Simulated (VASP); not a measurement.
Write the native input for VASP 6.6.1 that does the following.

```
Task                    : single point
Functional              : PBE
Potentials or basis     : VASP PAW PBE potentials, release 64 (Se)
Cutoff                  : 400 eV
k mesh                  : 16 × 16 × 15
Occupations             : fermi-dirac, width 0.1 eV
Spin                    : no spin polarisation
Dipole correction       : no
k mesh for the DOS      : 24 × 24 × 23
Occupations for the DOS : tetrahedron
Further INCAR settings  : ALGO = Normal; EDIFF = 1e-06
```

Se:

```
Se
1.0
     3.13207    0.00000    0.00000
    -1.56604    2.71245    0.00000
     0.00000    0.00000    2.61939
Se
1
Direct
  0.00000 0.00000 0.00000
```

This isn't the form of Se at room conditions, which is trigonal, of chains.

These files were run (other wordings do the same):

POSCAR

```
Se
1.0
    3.1320713996      0.0000000000      0.0000000000
   -1.5660356998      2.7124533985      0.0000000000
    0.0000000000      0.0000000000      2.6193928513
Se
1
Direct
    0.0000000000      0.0000000000      0.0000000000
```

INCAR.step1

```
SYSTEM = Se
  PREC = Accurate
  ENCUT = 400
  EDIFF = 1E-6
  ISMEAR = -1
  SIGMA = 0.1
  LREAL = .False.
  LASPH = .True.
  NELM = 120
  ALGO = Normal
  ISIF = 2
  LWAVE = .False.
  LCHARG = .True.
  GGA = PE
  NBANDS = 9
  GGA_COMPAT = .False.
  NEDOS = 2001
  LORBIT = 11
```

KPOINTS.step1

```
regular mesh
0
Gamma
  16 16 15
  0 0 0
```

INCAR.step2

```
SYSTEM = Se
  PREC = Accurate
  ENCUT = 400
  EDIFF = 1E-6
  ISMEAR = -5
  SIGMA = 0.1
  LREAL = .False.
  LASPH = .True.
  NELM = 120
  ALGO = Normal
  ISIF = 2
  LWAVE = .False.
  LCHARG = .False.
  GGA = PE
  LORBIT = 11
  NEDOS = 1001
  ICHARG = 11
  GGA_COMPAT = .False.
```

KPOINTS.step2

```
regular mesh
0
Gamma
  24 24 23
  0 0 0
```

Potentials or basis: VASP PAW PBE potentials, release 64 (Se).

Launch:

```bash
$ cat potpaw_PBE.64/Se/POTCAR > POTCAR
$ cp INCAR.step1 INCAR
$ cp KPOINTS.step1 KPOINTS
$ mpirun -np 1 vasp_std > vasp.out
$ cp INCAR.step2 INCAR
$ cp KPOINTS.step2 KPOINTS
$ mpirun -np 1 vasp_std > vasp.out
```

It gave:

The valence electrons inside the program's atomic spheres are Se 3.65.

Wall time 59 s on 1 thread of Intel(R) Xeon(R) Processor (Emerald Rapids), on a shared host, peak memory 0.2 GiB.
